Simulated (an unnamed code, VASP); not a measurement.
## Si3Ge in VASP and in the unnamed code

```xyz
8
Lattice="-2.7665 2.7665 5.5326 2.7665 -2.7665 5.5326 2.7665 2.7665 -5.5326" Properties=species:S:1:pos:R:3 pbc="T T T"
Si    0.0000    0.0000    5.5326
Si    1.3833    1.3379    4.1494
Si    1.3833    1.4286   -1.3831
Si    2.7665    0.0000    2.7663
Si   -1.3379    1.3833    6.9157
Si    4.1045    1.3833    1.3831
Ge    0.0000    0.0000    0.0000
Ge    0.0000    2.7665    2.7663
```

Alike in both runs: functional PBE; k mesh 10 × 10 × 10; no spin polarisation.

The unnamed code relaxed the structure, and its values are those at the end. VASP's run is a single point on that final structure, the one shown.

|  | VASP | unnamed code |
| --- | --- | --- |
| version | VASP 6.6.1 | unnamed code |
| potentials or method | VASP PAW PBE potentials, release 64 (Si, Ge_d) | scalar-relativistic, plane waves, PAW |
| plane-wave cutoff (eV) | 520 | 420 |
| occupations | gaussian, width 0.01 eV | fixed |
| valence electrons in the cell | 52 | 52 |

```tsv
	VASP	unnamed code	unnamed code less VASP
gap on the k mesh at the Fermi level (eV)	0.59	0.59	-0.003
least direct gap on the mesh (eV)	0.67	0.67	-0.002
pressure (GPa)	-0.1	0.0	+0.08
```

Time and hardware:

- unnamed code: 47 s of wall time on 3 threads of an Intel Xeon 6975P-C (Granite Rapids), started by `dft run input.yaml --threads 3 --pin off --max-ram 7680MiB --backend cpu --events-out ev --progress --plain --runs-dir out`.

Each time is that of a single run on a shared host, so it is rough. The unnamed code's time covers its whole relaxation, of 4 steps. The unnamed code was a development build. These times show the scale of the cost.
